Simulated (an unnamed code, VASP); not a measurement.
**One calculation of B3N, two programs**

```
B N
1.0
     3.64967    0.00000    0.00000
     0.00000    3.64967    0.00000
     0.00000    0.00000    3.92048
B N
6 2
Cartesian
  0.0000 1.8248 1.9601
  0.0000 1.8248 -0.0002
  1.8248 0.0000 3.9206
  1.8248 0.0000 1.9604
  0.0000 0.0000 0.0000
  1.8248 1.8248 1.9602
  0.0000 0.0000 1.9602
  1.8248 1.8248 0.0000
```

Alike in both runs: functional PBE; k mesh 4 × 4 × 3; occupations gaussian, width 0.2 eV; no spin polarisation.

The unnamed code relaxed the structure, and its values are those at the end. VASP's run is a single point on that final structure, the one shown.

|  | VASP | unnamed code |
| --- | --- | --- |
| version | VASP 6.6.1 | unnamed code |
| potentials or method | VASP PAW PBE potentials, release 64 (B, N) | scalar-relativistic, plane waves, PAW |
| plane-wave cutoff (eV) | 600 | 420 |
| valence electrons in the cell | 28 | 28 |

|  | VASP | unnamed code | unnamed code less VASP |
| --- | --- | --- | --- |
| gap on the k mesh at the Fermi level (eV) | none | none | - |
| pressure (GPa) | -0.7 | -0.5 | +0.20 |

A gap of «none» marks a metal or a gap that the smearing closes. The functional is the same, so the differences come from potentials, cutoffs and numerics.

The k mesh is coarse, so the values compare programs but aren't converged.

How long it took:

- unnamed code: 17 s of wall time on 1 thread of an Arm Neoverse V1, started by `dft run input.yaml --threads 1 --pin off --max-ram 2560MiB --backend cpu --events-out ev --progress --plain --runs-dir out`.

Each time is that of a single run on a host shared with other jobs, which can slow it. The unnamed code's time covers its whole relaxation, of 10 steps. The unnamed code was a development build.
